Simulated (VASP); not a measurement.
# CoPdO2 (R-3m) in VASP: single point with r2SCAN

Aim: the single point of CoPdO2 with r2SCAN.

Everything below comes from runs of VASP 6.6.1. Logs are shortened: lines on timing, memory, paths and dates and some standing lists are left out, and cuts for length are marked.

### Step 1. The cell of the first run

The structure is trigonal, space group R-3m (No. 166). Conventional cell: a = 2.841 Å, b = 2.841 Å, c = 17.853 Å, α = 90.00°, β = 90.00°, γ = 120.00°. Within 2.7 Å of Pd (site symmetry -3m) lie 2 O at 2.00 Å. Within 2.5 Å of Co (site symmetry -3m) lie 6 O at 1.91 Å. O (site symmetry 3m) has 3 Co at 1.91 Å and 1 Pd at 2.00 Å and 3 O at 2.55 Å within 2.6 Å.

### Step 2. Single point, r2SCAN

POSCAR reads:

```
CoPdO2
1.0
    1.4203760000      2.4601620000      0.0000000000
   -1.4203760000      2.4601620000      0.0000000000
    0.0000000000     -1.6401080000      5.9511030000
Pd Co O
1 1 2
Direct
    0.0000000000      0.0000000000      0.0000000000
    0.5000000000      0.5000000000      0.5000000000
    0.1121500000      0.1121500000      0.3364500000
    0.8878500000      0.8878500000      0.6635500000
```

INCAR.step1 reads:

```
ALGO = Normal
EDIFF = 1E-4
ENCUT = 520
GGA = PE
ISMEAR = -1
LASPH = True
LCHARG = False
LREAL = False
LWAVE = True
NBANDS = 24
NELM = 100
PREC = Accurate
SIGMA = 0.0344
```

INCAR.step2 reads:

```
ALGO = Normal
EDIFF = 1E-7
ENCUT = 520
ISIF = 2
ISMEAR = -1
ISTART = 1
LASPH = True
LCHARG = False
LMIXTAU = True
LREAL = False
LWAVE = False
METAGGA = R2SCAN
NBANDS = 24
NELM = 100
PREC = Accurate
SIGMA = 0.0344
```

KPOINTS reads:

```
k-points
0
Gamma
  10 10 10
```

Potentials or basis: VASP PAW PBE potentials, release 64 (Pd, Co, O).

Command:

```sh
cat potpaw_PBE.64/Pd/POTCAR potpaw_PBE.64/Co/POTCAR potpaw_PBE.64/O/POTCAR > POTCAR
cp INCAR.step1 INCAR
mpirun -np 1 vasp_std > vasp.out
cp INCAR.step2 INCAR
mpirun -np 1 vasp_std > vasp.out
```

OUTCAR:

```text
EDIFF = 1E-7
   ENCUT = 520
   ISIF = 2
   ISMEAR = -1
   ISTART = 1
   LASPH = True
   LREAL = False
   METAGGA = R2SCAN
   NELM = 100
   PREC = Accurate

 ion  position               nearest neighbor table
   1  0.000  0.000  0.000-   3 2.00   4 2.00
   2  0.500  0.500  0.500-   3 1.91   4 1.91   3 1.91   3 1.91   4 1.91   4 1.91
   3  0.112  0.112  0.336-   2 1.91   2 1.91   2 1.91   1 2.00
   4  0.888  0.888  0.664-   2 1.91   2 1.91   2 1.91   1 2.00

  LATTYP: Found a trigonal (rhomboedric) cell.
 ALAT       =     6.1729720120
 COS(alpha) =     0.8941116866

  Lattice vectors:

 A1 = (   1.4203760000,   0.8200540000,   5.9511030000)
 A2 = (  -1.4203760000,   0.8200540000,   5.9511030000)
 A3 = (   0.0000000000,  -1.6401080000,   5.9511030000)

Analysis of symmetry for initial positions (statically):
=====================================================================
 Subroutine PRICEL returns:
 Original cell was already a primitive cell.

 Routine SETGRP: Setting up the symmetry group for a
 trigonal (rhombohedral) supercell.

 Subroutine GETGRP returns: Found 12 space group operations
 (whereof 12 operations were pure point group operations)
 out of a pool of 12 trial point group operations.

The static configuration has the point symmetry D_3d.

Analysis of symmetry for dynamics (positions and initial velocities):
=====================================================================
 Subroutine PRICEL returns:
 Original cell was already a primitive cell.

 Routine SETGRP: Setting up the symmetry group for a
 trigonal (rhombohedral) supercell.

 Subroutine GETGRP returns: Found 12 space group operations
 (whereof 12 operations were pure point group operations)
 out of a pool of 12 trial point group operations.

The dynamic configuration has the point symmetry D_3d.

 Subroutine INISYM returns: Found 12 space group operations
 (whereof 12 operations are pure point group operations),
 and found     1 'primitive' translations

----------------------------------------------------------------------------------------

                                     Primitive cell

  volume of cell :      41.5905

  direct lattice vectors                    reciprocal lattice vectors
     1.420376000  2.460162000  0.000000000     0.352019465  0.203238649  0.056012026
[... 81 lines left out ...]
   PREC   = accura    normal or accurate (medium, high low for compatibility)
   ISTART =      1    job   : 0-new  1-cont  2-samecut
   ICHARG =      0    charge: 1-file 2-atom 10-const
   ISPIN  =      1    spin polarized calculation?
   LNONCOLLINEAR =      F non collinear calculations
   LSORBIT =      F    spin-orbit coupling
   LASPH  =      T    aspherical Exc in radial PAW
   ENCUT  =  520.0 eV  38.22 Ry    6.18 a.u.   5.28  5.28 11.48*2*pi/ulx,y,z
   NELM   =    100;   NELMIN=  2; NELMDL=  0     # of ELM steps
   EDIFF  = 0.1E-06   stopping-criterion for ELM
   LREAL  =      F    real-space projection
   EDIFFG = 0.1E-05   stopping-criterion for IOM
   NSW    =      0    number of steps for IOM
   IBRION =     -1    ionic relax: 0-MD 1-quasi-New 2-CG
   NFREE  =      0    steps in history (QN), initial steepest desc. (CG)
   ISIF   =      2    stress and relaxation
   ISYM   =      2    0-nonsym 1-usesym 2-fastsym
   POTIM  = 0.5000    time-step for ionic-motion
   TEBEG  =    0.0;   TEEND  =   0.0 temperature during run
   PSTRESS=    0.0 pullay stress
   NELECT =      31.0000    total number of electrons
   NUPDOWN=      -1.0000    fix difference up-down
   EMIN   =  10.00;   EMAX   =-10.00  energy-range for DOS
   EFERMI =   0.00;   METHOD = LEGACY
   ISMEAR =    -1;   SIGMA  =   0.03  broadening in eV -4-tet -1-fermi 0-gaus
   EFERMI_NEDOS =   21; number of points for ismear=-14 and -15
   IALGO  =     38    algorithm
   IMIX   =      4    mixing-type and parameters
     AMIX     =   0.40;   BMIX     =  1.00
     AMIX_MAG =   1.60;   BMIX_MAG =  1.00
  volume/ion in A,a.u.               =      10.40        70.17
  Fermi-wavevector in a.u.,A,eV,Ry     =   1.484330  2.804978 29.976853  2.203237
  Thomas-Fermi vector in A             =   2.597881
   LORBIT       =      0    0 simple, 1 ext, 2 COOP (PROOUT), +10 PAW based schemes
   METAGGA = R2SCAN    functional components
   LHFCALC =     F    Hartree Fock is set to
   AEXX    =    0.0000 exact exchange contribution
   IVDW    =     0    specifies the selected vdW correction
   LEPSILON=     F    determine dielectric tensor
   LRPA    =     F    only Hartree local field effects (RPA)
 non-spin polarized calculation
  energy-cutoff  :      520.00
  volume of cell :       41.59
 maximum number of plane-waves:      1135
 NGX is ok and might be reduce to    24
   NGX = 11   NGY = 11   NGZ = 23

 number of electron      30.9999995 magnetization

 Free energy of the ion-electron system (eV)
  ---------------------------------------------------
  ext. energy  EPLUGINS =         0.00000000
  ---------------------------------------------------
  free energy    TOTEN  =       -52.38794780 eV

  energy without entropy =      -52.38009212  energy(sigma->0) =      -52.38401996

 E-fermi :   7.5349     XC(G=0): -13.2237

 val. band max:        7.5291608738   @ k =   0.4000   0.1000   0.3000
 cond. band min:       7.5463042397   @ k =   0.4000   0.2000   0.1000
 fundamental gap:      0.0171433659
 Fermi energy:         7.5349038223

 k-point     1 :       0.0000    0.0000    0.0000
  band No.  band energies     occupation
      1     -14.4661      2.00000
      2     -12.6558      2.00000
      3      -1.2027      2.00000
      4       1.3756      2.00000
      5       1.3756      2.00000
      6       2.4049      2.00000
[... 637 lines left out ...]
     23      21.7884      0.00000
     24      22.7716      0.00000

 [... further k-points ...]
[... 5 lines left out ...]
  --------------------------------------------------------------------------------------
  -------------------------------------------------------------------------------------
  Total       -0.7009856     -0.7009848     -0.9156713     -0.0000000      0.0000000      0.0000000
  in kB      -27.0038197    -27.0037891    -35.2740785     -0.0000000      0.0000000      0.0000000
  external PRESSURE =     -29.7605624 kB  Pullay stress =       0.0000000 kB

 VOLUME and BASIS-vectors are now :
 -----------------------------------------------------------------------------
  energy-cutoff  :      520.00
  volume of cell :       41.59
      direct lattice vectors                 reciprocal lattice vectors
     1.420376000  2.460162000  0.000000000     0.352019465  0.203238649  0.056012026
    -1.420376000  2.460162000  0.000000000    -0.352019465  0.203238649  0.056012026
     0.000000000 -1.640108000  5.951103000     0.000000000  0.000000000  0.168036077

 POSITION                                       TOTAL-FORCE (eV/Angst)
 -----------------------------------------------------------------------------------
      0.00000      0.00000      0.00000         0.000000     -0.000000      0.000000
      0.00000      1.64011      2.97555        -0.000000     -0.000000      0.000000
      0.00000      0.00000      2.00225         0.000000      0.000000      0.200239
      0.00000      3.28022      3.94885         0.000000     -0.000000     -0.200239
 -----------------------------------------------------------------------------------
    total drift:                               -0.000000      0.000000      0.000000

  FREE ENERGIE OF THE ION-ELECTRON SYSTEM (eV)
  ---------------------------------------------------
  free  energy   TOTEN  =       -52.3879478004 eV

  energy  without entropy=      -52.3800921232  energy(sigma->0) =      -52.38401996
```

OUTCAR.step1:

```text
EDIFF = 1E-4
   ENCUT = 520
   GGA = PE
   ISMEAR = -1
   LASPH = True
   LREAL = False
[... 876 lines left out ...]
      0.00000      1.64011      2.97555        -0.000000      0.000000      0.000000
      0.00000      0.00000      2.00225         0.000000      0.000000      0.151415
      0.00000      3.28022      3.94885         0.000000     -0.000000     -0.151415
 -----------------------------------------------------------------------------------
    total drift:                               -0.000000      0.000000      0.000000

  FREE ENERGIE OF THE ION-ELECTRON SYSTEM (eV)
  ---------------------------------------------------
  free  energy   TOTEN  =       -25.5746477956 eV

  energy  without entropy=      -25.5655815074  energy(sigma->0) =      -25.57011465
```

OSZICAR.step1:

```text
N       E                     dE             d eps       ncg     rms          rms(c)
DAV:   1     0.240504168394E+03    0.24050E+03   -0.14761E+04  5576   0.141E+03
DAV:   2    -0.134261464276E+02   -0.25393E+03   -0.22795E+03  6000   0.341E+02
DAV:   3    -0.307110790612E+02   -0.17285E+02   -0.16825E+02  6896   0.101E+02
DAV:   4    -0.309773174796E+02   -0.26624E+00   -0.26604E+00  6488   0.128E+01
DAV:   5    -0.309847284213E+02   -0.74109E-02   -0.74106E-02  7240   0.212E+00    0.265E+01
DAV:   6    -0.477384909996E+02   -0.16754E+02   -0.95347E+01  7160   0.130E+02    0.649E+01
DAV:   7    -0.289096391836E+02    0.18829E+02   -0.26350E+01  7944   0.824E+01    0.191E+01
DAV:   8    -0.259739087382E+02    0.29357E+01   -0.10676E+01  7904   0.757E+01    0.864E+00
DAV:   9    -0.257692926706E+02    0.20462E+00   -0.23371E+00  7376   0.141E+01    0.582E+00
DAV:  10    -0.255708006409E+02    0.19849E+00   -0.35345E-01  8536   0.978E+00    0.146E+00
DAV:  11    -0.255748430819E+02   -0.40424E-02   -0.73177E-02  5880   0.204E+00    0.678E-01
DAV:  12    -0.255749801491E+02   -0.13707E-03   -0.18077E-03  8080   0.467E-01    0.365E-01
DAV:  13    -0.255752809152E+02   -0.30077E-03   -0.43904E-04  5608   0.423E-01    0.325E-01
DAV:  14    -0.255747143256E+02    0.56659E-03   -0.21799E-04  5848   0.269E-01    0.156E-01
DAV:  15    -0.255746477956E+02    0.66530E-04   -0.17260E-04  3752   0.107E-01
   1 F= -.25574648E+02 E0= -.25570115E+02  d E =-.906629E-02
```

Wall time 10 min (1 thread of Intel Xeon 8259CL, shared host); peak memory 0.26 GiB.

What came out:

| Item | Value |
| --- | --- |
| Free energy | -52.3879 eV |
| Pressure | -3.0 GPa |
| Largest force | 0.200 eV/Å |
| Band gap on the k mesh | zero (an odd number of electrons rules out a gap without spin polarisation) |

Forces on the atoms (eV/Å):
```
Pd   0.000  0.000  0.000
Co   0.000  0.000  0.000
O    0.000  0.000  0.200
O    0.000  0.000 -0.200
```

Caveat: the PAW data sets were made with another functional, which shifts forces and pressure a little; an odd number of electrons without spin polarisation forces a metal; a magnetic or distorted state may lie lower; the run has no spin polarisation; semilocal functionals often make such compounds metallic where correlation or magnetic order opens a gap, which also shifts bond lengths. With open d or f shells a metallic result of r2SCAN can be an artefact of self-interaction; +U or a hybrid may open a gap.
